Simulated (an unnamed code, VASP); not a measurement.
## Two plane-wave programs on Si

Contents of INCAR:

```
  ALGO = Normal
  EDIFF = 1E-7
  ENCUT = 520
  GGA = PE
  ISIF = 2
  ISMEAR = 0
  LASPH = T
  LCHARG = F
  LREAL = F
  LWAVE = F
  NBANDS = 16
  NELM = 100
  PREC = Accurate
  SIGMA = 0.05
```

Contents of KPOINTS:

```
k-points
0
Gamma
  10 10 10
```

The input POSCAR:

```
Si
1.0
   -3.3455832176      3.3455832176      1.9304179803
    3.3455832176     -3.3455832176      1.9304179803
    3.3455832176      3.3455832176     -1.9304179803
Si
4
Direct
    0.1543670534      0.1543670534      0.3572210152
    0.7971460381      0.7971460381      0.6427789848
    0.2028539619      0.8456329466      0.0000000000
    0.8456329466      0.2028539619      0.0000000000
```

Input for the unnamed code:

```yaml
crystal:
  lattice:
    - [-3.3455832176, 3.3455832176, 1.9304179803]
    - [3.3455832176, -3.3455832176, 1.9304179803]
    - [3.3455832176, 3.3455832176, -1.9304179803]
  atoms:
    - { symbol: Si, position: [0.1543670534, 0.1543670534, 0.3572210152] }
    - { symbol: Si, position: [0.7971460381, 0.7971460381, 0.6427789848] }
    - { symbol: Si, position: [0.2028539619, 0.8456329466, 0.0] }
    - { symbol: Si, position: [0.8456329466, 0.2028539619, 0.0] }
basis:
  ecutwfc: 420
kpoints:
  mp_grid: { grid: [10, 10, 10] }
hamiltonian:
  xc: pbe
  pseudopotentials: { kind: paw, paw: { folder: soft_1 } }
scf:
  occupations: { method: gaussian, width: 0.05 }
output:
  forces: true
  stress: true
  eigenvalues: true
  write_density: true
  write_potential: true
  elf: true
  volumetric_format: npy
```

Change from the starting cell: mode 4 frozen in at -0.094 Å, equal normal strain along x, y and z +0.0000.

Alike in both runs: task single point; functional PBE; k mesh 10 × 10 × 10; occupations gaussian, width 0.05 eV; no spin polarisation.

```csv
,VASP,unnamed code
version,VASP 6.6.1,unnamed code
potentials or method,"VASP PAW PBE potentials, release 64 (Si)","scalar-relativistic, plane waves, PAW"
plane-wave cutoff (eV),520,420
valence electrons in the cell,16,16
```

|  | VASP | unnamed code | unnamed code less VASP |
| --- | --- | --- | --- |
| gap on the k mesh at the Fermi level (eV) | 0.35 | 0.35 | 0.000 |
| least direct gap on the mesh (eV) | 0.60 | 0.60 | 0.000 |
| pressure (GPa) | -0.4 | -0.3 | +0.05 |
| traceless stress, the component that is largest in VASP (GPa) | 0.14 | 0.16 | +0.013 |
| rms of the force components (eV/Å) | 0.133 | 0.133 | -0.0006 |

Atom by atom the forces differ by 0.001 eV/Å (rms over components). With one functional, cell and mesh, what is left measures potentials, basis and numerics.

Run times:

- unnamed code: 19 s of wall time on 1 thread of an Intel Xeon Platinum 8488C (Sapphire Rapids), started by `dft run input.yaml --threads 1 --pin off --max-ram 2048MiB --backend cpu --events-out ev --progress --plain --runs-dir out`.

Each run was timed once on a shared host, so it is rough. A time includes anything else that the run computed. The unnamed code was a development build. These times show the scale of the cost.
